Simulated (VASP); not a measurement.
Sb2O, 3 atoms in the cell. It takes space group C222 (No. 21, orthorhombic). The conventional cell has a = 4.405 Å, b = 4.416 Å, c = 6.656 Å, α = 90.00°, β = 90.00°, γ = 90.00°. Within 3.2 Å of Sb (site symmetry 2) lie 2 O at 2.33 Å and 4 Sb at 3.12 Å. Within 3.2 Å of O (site symmetry 222) lie 4 Sb at 2.33 Å and 4 O at 3.12 Å. The cell was generated, and may not be a known phase.

- Program: VASP 6.6.1
- Task: single point
- Functional: PBE
- Potentials or basis: VASP PAW PBE potentials, release 64 (Sb, O)
- Cutoff: 600 eV
- k mesh: 6 × 6 × 4
- Occupations: gaussian, width 0.2 eV
- Spin: no spin polarisation
- Dipole correction: no
- Further INCAR settings: ALGO = Normal; EDIFF = 1e-06; NBANDS = 15

Potentials or basis: VASP PAW PBE potentials, release 64 (Sb, O).

Launch:

```sh
$ cat potpaw_PBE.64/Sb/POTCAR potpaw_PBE.64/O/POTCAR > POTCAR
$ mpirun -np 1 vasp_std > vasp.out
```

Hardware: 1 thread of Intel Xeon 8481C (shared host).

Problem. Estimate the wall time of this run.

Solution. Wall time 78 s on 1 thread of Intel Xeon 8481C, on a shared host, peak memory 0.21 GiB. Counts: scf iterations 14, k points 39.
